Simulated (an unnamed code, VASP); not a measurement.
## Two plane-wave programs on Si

```
Si
1.0
    -3.82052    3.82052    1.91868
     3.82052   -3.82052    1.91868
     3.82052    3.82052   -1.91868
Si
4
Cartesian
  1.3657 1.3657 0.0000
  2.4548 2.4548 1.9187
  2.4548 -2.4548 1.9187
  -2.4548 2.4548 1.9187
```

Change from the starting cell: engineering shear strain xy +0.0000, equal normal strain along x and y +0.1500.

Alike in both runs: task single point; functional PBEsol; k mesh 10 × 10 × 10; occupations gaussian, width 0.03 eV; no spin polarisation.

```csv
,VASP,unnamed code
version,VASP 6.6.1,unnamed code
potentials or method,"VASP PAW PBE potentials, release 64 (Si)","scalar-relativistic, plane waves, PAW"
plane-wave cutoff (eV),520,420
valence electrons in the cell,16,16
```

```csv
,VASP,unnamed code,unnamed code less VASP
gap on the k mesh at the Fermi level (eV),none,none,-
pressure (GPa),-11.8,-11.8,-0.05
"traceless stress, the component that is largest in VASP (GPa)",7.76,7.72,-0.045
rms of the force components (eV/Å),0.249,0.245,-0.0036
```

VASP's potentials were made for PBE, not for PBEsol, and the unnamed code warns of the same on its side. Atom by atom the forces differ by 0.004 eV/Å (rms over components). A gap of «none» marks a metal or a gap that the smearing closes. The functional is the same, so the differences come from potentials, cutoffs and numerics.

Cost of the runs:

- unnamed code: 5.7 s of wall time on 1 thread of an Intel Xeon Platinum 8375C (Ice Lake), started by `dft run input.yaml --threads 1 --pin off --max-ram 2048MiB --backend cpu --events-out ev --progress --plain --runs-dir out`.

Each time is that of a single run on a host shared with other jobs, which can slow it. A run may also have computed things that aren't shown. The unnamed code was a development build. These times show the scale of the cost.
